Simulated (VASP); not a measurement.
# Zn3BiO (Pm-3m) in VASP: further runs, part 2 of 2

VASP 6.6.1.

### Step 3. Relaxation of cell and atoms, PBE

This run uses another cell than the first one, of 17.33 Å³/atom.

INCAR reads:

```
SYSTEM = Zn3BiO
ALGO = Normal ; EDIFF = 1E-6
EDIFFG = -0.01 ; ENCUT = 600
GGA = PE ; IBRION = 2
ISIF = 3 ; ISMEAR = 0
LASPH = .TRUE. ; LCHARG = .FALSE.
LREAL = .FALSE. ; LWAVE = .FALSE.
NELM = 60 ; NSW = 100
PREC = Accurate ; SIGMA = 0.1
```

KPOINTS reads:

```
k-points
0
G
  8 8 8
  0 0 0
```

POSCAR reads:

```
Zn3BiO
1.0
    4.4250542005      0.0000000000      0.0000000000
    0.0000000000      4.4250542005      0.0000000000
    0.0000000000      0.0000000000      4.4250542005
Zn Bi O
3 1 1
Direct
    0.0000000000      0.5000000000      0.5000000000
    0.5000000000      0.0000000000      0.5000000000
    0.5000000000      0.5000000000      0.0000000000
    0.0000000000      0.0000000000      0.0000000000
    0.5000000000      0.5000000000      0.5000000000
```

Potentials or basis: VASP PAW PBE potentials, release 64 (Zn, Bi_d, O).

On the command line:

```
$ cat potpaw_PBE.64/Zn/POTCAR potpaw_PBE.64/Bi_d/POTCAR potpaw_PBE.64/O/POTCAR > POTCAR
$ mpirun -np 1 vasp_std > vasp.out
```

OUTCAR:

```text
SYSTEM = Zn3BiO
   EDIFF = 1E-6
   EDIFFG = -0.01
   ENCUT = 600
   GGA = PE
   IBRION = 2
   ISIF = 3
   ISMEAR = 0
   LASPH = .TRUE.
   LREAL = .FALSE.
   NELM = 60
   NSW = 100
   PREC = Accurate

 ion  position               nearest neighbor table
   1  0.000  0.500  0.500-   5 2.21   5 2.21   4 3.13   4 3.13   4 3.13   4 3.13
   2  0.500  0.000  0.500-   5 2.21   5 2.21   4 3.13   4 3.13   4 3.13   4 3.13
   3  0.500  0.500  0.000-   5 2.21   5 2.21   4 3.13   4 3.13   4 3.13   4 3.13
   4  0.000  0.000  0.000-   1 3.13   2 3.13   3 3.13   1 3.13   2 3.13   1 3.13   3 3.13   1 3.13
                             2 3.13   3 3.13   2 3.13   3 3.13
   5  0.500  0.500  0.500-   1 2.21   2 2.21   3 2.21   3 2.21   2 2.21   1 2.21

  LATTYP: Found a simple cubic cell.
 ALAT       =     4.4250542005

  Lattice vectors:

 A1 = (   4.4250542005,   0.0000000000,   0.0000000000)
 A2 = (   0.0000000000,   4.4250542005,   0.0000000000)
 A3 = (   0.0000000000,   0.0000000000,   4.4250542005)

Analysis of symmetry for initial positions (statically):
=====================================================================
 Subroutine PRICEL returns:
 Original cell was already a primitive cell.

 Routine SETGRP: Setting up the symmetry group for a
 simple cubic supercell.

 Subroutine GETGRP returns: Found 48 space group operations
 (whereof 48 operations were pure point group operations)
 out of a pool of 48 trial point group operations.

The static configuration has the point symmetry O_h .

Analysis of symmetry for dynamics (positions and initial velocities):
=====================================================================
 Subroutine PRICEL returns:
 Original cell was already a primitive cell.

 Routine SETGRP: Setting up the symmetry group for a
 simple cubic supercell.

 Subroutine GETGRP returns: Found 48 space group operations
 (whereof 48 operations were pure point group operations)
 out of a pool of 48 trial point group operations.

The dynamic configuration has the point symmetry O_h .

 Subroutine INISYM returns: Found 48 space group operations
 (whereof 48 operations are pure point group operations),
 and found     1 'primitive' translations

----------------------------------------------------------------------------------------

                                     Primitive cell

  volume of cell :      86.6474

  direct lattice vectors                    reciprocal lattice vectors
     4.425054200  0.000000000  0.000000000     0.225985933  0.000000000  0.000000000
     0.000000000  4.425054200  0.000000000     0.000000000  0.225985933  0.000000000
     0.000000000  0.000000000  4.425054200     0.000000000  0.000000000  0.225985933

  length of vectors
     4.425054200  4.425054200  4.425054200     0.225985933  0.225985933  0.225985933

  position of ions in fractional coordinates (direct lattice)
     0.000000000  0.500000000  0.500000000
     0.500000000  0.000000000  0.500000000
     0.500000000  0.500000000  0.000000000
     0.000000000  0.000000000  0.000000000
     0.500000000  0.500000000  0.500000000

  ion indices of the primitive-cell ions
   primitive index   ion index
                 1           1
                 2           2
                 3           3
[... 32 lines left out ...]
  0.125000  0.000000  0.000000      6.000000
  0.250000  0.000000  0.000000      6.000000
  0.375000  0.000000  0.000000      6.000000
  0.500000  0.000000  0.000000      3.000000
  0.125000  0.125000  0.000000     12.000000
[... 16 lines left out ...]
  0.375000  0.375000  0.125000     24.000000
  0.500000  0.375000  0.125000     24.000000
 [... further k-points ...]
   k-points           NKPTS =     35   k-points in BZ     NKDIM =     35   number of bands    NBANDS=     34
   number of dos      NEDOS =    301   number of ions     NIONS =      5
   total plane-waves  NPLWV =  46656
   dimension x,y,z NGX =    36 NGY =   36 NGZ =   36
   dimension x,y,z NGXF=    72 NGYF=   72 NGZF=   72
   ions per type =               3   1   1
   NGX,Y,Z   is equivalent  to a cutoff of  13.52, 13.52, 13.52 a.u.
   NGXF,Y,Z  is equivalent  to a cutoff of  27.05, 27.05, 27.05 a.u.
 SYSTEM =  Zn3BiO
   PREC   = accura    normal or accurate (medium, high low for compatibility)
   ISTART =      0    job   : 0-new  1-cont  2-samecut
   ICHARG =      2    charge: 1-file 2-atom 10-const
   ISPIN  =      1    spin polarized calculation?
   LNONCOLLINEAR =      F non collinear calculations
   LSORBIT =      F    spin-orbit coupling
   LASPH  =      T    aspherical Exc in radial PAW
   ENCUT  =  600.0 eV  44.10 Ry    6.64 a.u.   8.84  8.84  8.84*2*pi/ulx,y,z
   NELM   =     60;   NELMIN=  2; NELMDL= -5     # of ELM steps
   EDIFF  = 0.1E-05   stopping-criterion for ELM
   LREAL  =      F    real-space projection
   EDIFFG = -.1E-01   stopping-criterion for IOM
   NSW    =    100    number of steps for IOM
   IBRION =      2    ionic relax: 0-MD 1-quasi-New 2-CG
   NFREE  =      1    steps in history (QN), initial steepest desc. (CG)
   ISIF   =      3    stress and relaxation
   ISYM   =      2    0-nonsym 1-usesym 2-fastsym
   POTIM  = 0.5000    time-step for ionic-motion
   TEBEG  =    0.0;   TEEND  =   0.0 temperature during run
   PSTRESS=    0.0 pullay stress
   NELECT =      57.0000    total number of electrons
   NUPDOWN=      -1.0000    fix difference up-down
   EMIN   =  10.00;   EMAX   =-10.00  energy-range for DOS
   EFERMI =   0.00;   METHOD = LEGACY
   ISMEAR =     0;   SIGMA  =   0.10  broadening in eV -4-tet -1-fermi 0-gaus
   EFERMI_NEDOS =   21; number of points for ismear=-14 and -15
   IALGO  =     38    algorithm
   IMIX   =      4    mixing-type and parameters
     AMIX     =   0.40;   BMIX     =  1.00
     AMIX_MAG =   1.60;   BMIX_MAG =  1.00
  volume/ion in A,a.u.               =      17.33       116.95
  Fermi-wavevector in a.u.,A,eV,Ry     =   1.423796  2.690585 27.581674  2.027196
  Thomas-Fermi vector in A             =   2.544356
   LORBIT       =      0    0 simple, 1 ext, 2 COOP (PROOUT), +10 PAW based schemes
   GGA     = PE    functional components
   LHFCALC =     F    Hartree Fock is set to
   AEXX    =    0.0000 exact exchange contribution
   IVDW    =     0    specifies the selected vdW correction
   LEPSILON=     F    determine dielectric tensor
   LRPA    =     F    only Hartree local field effects (RPA)
 conjugate gradient relaxation of ions
 non-spin polarized calculation
 Gauss-broadening in eV      SIGMA  =   0.10
  energy-cutoff  :      600.00
  volume of cell :       86.65
 maximum number of plane-waves:      2945
 NGX is ok and might be reduce to    36

 number of electron      56.9999968 magnetization

 Free energy of the ion-electron system (eV)
  ---------------------------------------------------
  ext. energy  EPLUGINS =         0.00000000
  ---------------------------------------------------
  free energy    TOTEN  =       -12.84367791 eV

  energy without entropy =      -12.83586673  energy(sigma->0) =      -12.83977232

 E-fermi :   4.8913     XC(G=0): -10.9515

 val. band max:        4.8887525146   @ k =   0.3750   0.3750   0.3750
 cond. band min:       4.9082431042   @ k =   0.3750   0.0000   0.0000
 fundamental gap:      0.0194905896
 Fermi energy:         4.8913073329

 k-point     1 :       0.0000    0.0000    0.0000
  band No.  band energies     occupation
      1     -17.6790      2.00000
      2     -17.6790      2.00000
      3     -17.6739      2.00000
      4     -17.6739      2.00000
      5     -17.6739      2.00000
      6     -14.3647      2.00000
[... 877 lines left out ...]
     33       9.6044      0.00000
     34      10.2654      0.00000

 [... further k-points ...]

------------------------ aborting loop because EDIFF is reached ----------------------------------------

  FORCE on cell =-STRESS in cart. coord.  units (eV):
  Direction    XX          YY          ZZ          XY          YZ          ZX
  --------------------------------------------------------------------------------------
  -------------------------------------------------------------------------------------
  Total        0.0340274      0.0340274      0.0340274     -0.0000000     -0.0000000     -0.0000000
  in kB        0.6291920      0.6291920      0.6291920     -0.0000000     -0.0000000     -0.0000000
  external PRESSURE =       0.6291920 kB  Pullay stress =       0.0000000 kB

 VOLUME and BASIS-vectors are now :
 -----------------------------------------------------------------------------
  energy-cutoff  :      600.00
  volume of cell :       86.65
      direct lattice vectors                 reciprocal lattice vectors
     4.425054200  0.000000000  0.000000000     0.225985933  0.000000000  0.000000000
     0.000000000  4.425054200  0.000000000     0.000000000  0.225985933  0.000000000
     0.000000000  0.000000000  4.425054200     0.000000000  0.000000000  0.225985933

 POSITION                                       TOTAL-FORCE (eV/Angst)
 -----------------------------------------------------------------------------------
      0.00000      2.21253      2.21253         0.000000      0.000000      0.000000
      2.21253      0.00000      2.21253         0.000000      0.000000      0.000000
      2.21253      2.21253      0.00000         0.000000      0.000000      0.000000
      0.00000      0.00000      0.00000         0.000000      0.000000      0.000000
      2.21253      2.21253      2.21253         0.000000      0.000000      0.000000
 -----------------------------------------------------------------------------------
    total drift:                                0.000000      0.000000      0.000000

  FREE ENERGIE OF THE ION-ELECTRON SYSTEM (eV)
  ---------------------------------------------------
  free  energy   TOTEN  =       -12.8436779126 eV

  energy  without entropy=      -12.8358667279  energy(sigma->0) =      -12.83977232

 reached required accuracy - stopping structural energy minimisation
```

Wall time 60 s (1 thread of Intel Xeon 8481C, shared host); peak memory 0.28 GiB.

Results:

```
Free energy             : -12.8437 eV
Pressure after relaxing : 0.1 GPa
Band gap on the k mesh  : zero (an odd number of electrons rules out a gap without spin polarisation)
```

Final structure:
```cif
data_structure
_symmetry_space_group_name_H-M 'P 1'
_symmetry_Int_Tables_number 1
_cell_length_a 4.4251
_cell_length_b 4.4251
_cell_length_c 4.4251
_cell_angle_alpha 90.000
_cell_angle_beta 90.000
_cell_angle_gamma 90.000
_cell_volume 86.65
loop_
_atom_site_label
_atom_site_type_symbol
_atom_site_fract_x
_atom_site_fract_y
_atom_site_fract_z
_atom_site_occupancy
Zn1 Zn 0.00000 0.50000 0.50000 1
Zn2 Zn 0.50000 0.00000 0.50000 1
Zn3 Zn 0.50000 0.50000 0.00000 1
Bi1 Bi 0.00000 0.00000 0.00000 1
O1 O 0.50000 0.50000 0.50000 1
```

Levels at points of the mesh, in eV from the Fermi level:
```
           k point  band 26  band 27  band 28  band 29  band 30  band 31
(0.00, 0.00, 0.00)    -2.32    -1.16    -1.16    -1.16    -0.59    -0.59
(0.50, 0.00, 0.00)    -4.92    -0.86    -0.86     0.21     1.01     2.20
(0.50, 0.50, 0.00)    -2.43    -1.95    -1.95     0.41     1.04     2.96
(0.50, 0.50, 0.50)    -4.05    -4.05    -4.05     0.93     0.93     0.93
```

Caveat: the relaxation stopped at its first step, so nothing moved; spin-orbit coupling is left out, which moves the levels of the heavy elements.

The gap in the log of VASP goes by the Fermi energy; the results here count the filled bands.